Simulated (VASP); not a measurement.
## LaBi2ClO4: single point with LDA

The system is LaBi2ClO4.

```
CELL_PARAMETERS angstrom
3.98890 0.00000 0.00000
0.00000 3.98890 0.00000
0.00000 0.00000 9.33319
ATOMIC_POSITIONS crystal
La 0.00000 0.00000 0.00000
Bi 0.50000 0.50000 0.27838
Bi 0.50000 0.50000 0.72162
Cl 0.00000 0.00000 0.50000
O 0.00000 0.50000 0.16166
O 0.00000 0.50000 0.83834
O 0.50000 0.00000 0.16166
O 0.50000 0.00000 0.83834
```

```json
{
  "Program": "VASP 6.6.1",
  "Task": "single point",
  "Functional": "LDA",
  "Potentials or basis": "VASP PAW LDA potentials, release 64 (La, Bi_d, Cl, O)",
  "Cutoff": "520 eV",
  "k mesh": "4 × 4 × 2",
  "Occupations": "gaussian, width 0.01 eV",
  "Spin": "no spin polarisation",
  "Dipole correction": "no",
  "Further INCAR settings": "ALGO = Normal; EDIFF = 1e-06; NBANDS = 46"
}
```

- Pressure: -6.9 GPa
- Largest force: 0.504 eV/Å
- Band gap on the k mesh: 1.19 eV (least direct gap 1.55 eV)

Forces on the atoms (eV/Å):
```
La   0.000  0.000  0.000
Bi   0.000  0.000 -0.504
Bi   0.000  0.000  0.504
Cl   0.000  0.000  0.000
O    0.000  0.000  0.105
O    0.000  0.000 -0.105
O    0.000  0.000  0.105
O    0.000  0.000 -0.105
```

Stress tensor (GPa, compression positive):
```
-7.14  0.00  0.00
 0.00 -7.14  0.00
 0.00  0.00 -6.36
```

Levels at points of the mesh, in eV from the valence-band top:
```csv
k point,band 32,band 33,band 34,band 35,band 36,band 37,band 38,band 39,band 40,band 41
"(0.00, 0.00, 0.00)",-0.99,-0.92,-0.38,-0.36,-0.36,1.19,3.42,5.32,5.32,5.34
"(0.50, 0.00, 0.00)",-0.97,-0.69,-0.52,-0.31,-0.22,3.22,4.31,5.05,5.08,5.10
"(0.50, 0.50, 0.00)",-0.89,-0.65,-0.57,-0.38,-0.17,3.85,3.97,3.97,4.89,4.89
"(0.00, 0.00, 0.50)",-0.95,-0.93,-0.51,-0.38,-0.38,1.49,2.98,5.27,5.27,5.34
"(0.50, 0.00, 0.50)",-0.89,-0.78,-0.53,-0.50,0.00,3.76,4.55,4.60,4.61,5.31
"(0.50, 0.50, 0.50)",-1.22,-0.65,-0.57,-0.38,-0.17,4.02,4.02,4.58,4.77,4.84
```

Run time: 110 s on 1 thread of Intel(R) Xeon(R) Processor (Emerald Rapids) (shared host), peak memory 0.25 GiB.

Caveat: the cell stands under tension; spin-orbit coupling is left out, which moves the levels of the heavy elements. A k mesh can miss the band edges.
